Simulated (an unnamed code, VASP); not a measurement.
# VN: VASP beside the unnamed code

```
V N
1.0
     0.00000    2.06246    2.06246
     2.06246    0.00000    2.06246
     2.06246    2.06246    0.00000
V N
1 1
Cartesian
  0.0000 0.0000 0.0000
  2.0625 2.0625 2.0625
```

Alike in both runs: task single point; functional PBE; k mesh 6 × 6 × 6; collinear spin.

```csv
,VASP,unnamed code
version,VASP 6.6.1,unnamed code
potentials or method,"VASP PAW PBE potentials, release 64 (V_sv, N)","scalar-relativistic, plane waves, PAW"
plane-wave cutoff (eV),600,420
occupations,"fermi-dirac, width 0.0861733 eV",fermi-dirac
valence electrons in the cell,18,18
```

VASP gave:

- gap on the k mesh at the Fermi level (eV): none
- pressure (GPa): 0.2
- net moment per atom (μB): 0.18
- size of the moment on the site where the two differ most (μB): 0.34

Problem. Estimate the unnamed code's values.

Solution. gap on the k mesh at the Fermi level (eV): none; pressure (GPa): -0.5; net moment per atom (μB): 0.17; size of the moment on the site where the two differ most (μB): 0.29.

Site moments also hang on the region over which each program counts them. A gap of «none» marks a metal or a gap that the smearing closes.

The k mesh is coarse, so the values compare programs but aren't converged.

Cost of the runs:

- unnamed code: 4.7 s of wall time on 1 thread (processor not recorded), started by `dft run input.yaml --threads 1 --pin off --max-ram 1331MiB --backend cpu --events-out ev --progress --plain --runs-dir out`.

Each time is that of a single run on a host shared with other jobs, which can slow it. A time includes anything else that the run computed. The unnamed code was a development build. These times show the scale of the cost.
